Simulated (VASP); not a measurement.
Wanted: the native input for a VASP 6.6.1 run.

```yaml
Task: single point
Functional: PBE
Potentials_or_basis: VASP PAW PBE potentials, release 64 (Sr_sv, Ru_pv, N)
Cutoff: 520 eV
k_mesh: 4 × 4 × 4
Occupations: gaussian, width 0.1 eV
Spin: collinear spin, ferromagnetic start
Starting_moments: "[0.0, 1.0, 0.0, 0.0] μB"
Dipole_correction: no
Further_INCAR_settings: ALGO = Normal; EDIFF = 1e-07; NBANDS = 29
```

The structure of SrRuN2 lies in POSCAR:

```
SrRuN2
1.0
    3.8702140300      0.0000000000      0.0000000000
    0.0000000000      3.8702140300      0.0000000000
    0.0000000000      0.0000000000      3.9676514905
Sr Ru N
1 1 2
Direct
    0.5000000000      0.5000000000      0.5000000000
    0.0000000000      0.0000000000      0.0000000000
    0.5000000000      0.0000000000      0.0000000000
    0.0000000000      0.5000000000      0.0000000000
```

These files were run (other wordings do the same):

INCAR

```
SYSTEM = SrRuN2
PREC     = Accurate       ! precision mode
ENCUT    = 520            ! plane-wave cutoff, eV
EDIFF    = 1E-7           ! SCF threshold, eV
ISMEAR   = 0              ! smearing method
SIGMA    = 0.1            ! smearing width, eV
LREAL    = .False.        ! projectors in reciprocal space
LASPH    = .True.         ! aspherical terms in the spheres
NELM     = 150            ! most SCF steps
ALGO     = Normal         ! electronic algorithm
ISIF     = 2              ! what is computed and relaxed
LWAVE    = .False.        ! write WAVECAR
LCHARG   = .True.         ! write CHGCAR
ISPIN    = 2              ! spin polarisation
MAGMOM   = 0 1 0 0        ! initial moments
LORBIT   = 11             ! projections on sites
LMAXMIX  = 4              ! l up to which the mixer works
GGA      = PE             ! functional
LELF     = .True.         ! ELF
LVHAR    = .True.       
NBANDS   = 29             ! bands
```

KPOINTS

```
regular mesh
0
Gamma
  4 4 4
  0 0 0
```

Potentials or basis: VASP PAW PBE potentials, release 64 (Sr_sv, Ru_pv, N).

Command:

```bash
$ cat potpaw_PBE.64/Sr_sv/POTCAR potpaw_PBE.64/Ru_pv/POTCAR potpaw_PBE.64/N/POTCAR > POTCAR
$ mpirun -np 1 vasp_std > vasp.out
```

It gave:

```yaml
Pressure: 0.1 GPa
Band_gap_on_the_k_mesh: zero (filled and empty bands overlap)
Net_moment: 0.00 μB per cell
Valence_electrons_inside_the_program's_atomic_spheres: Sr 8.04; Ru 12.72; N 3.65
```

Caveat: the k points lie up to 0.41 Å⁻¹ apart, too coarse for converged energies and pressures of a metal.

Wall time 37 s on 1 thread of Intel(R) Xeon(R) 6975P-C (Granite Rapids), with other jobs on the host, peak memory 0.21 GiB.
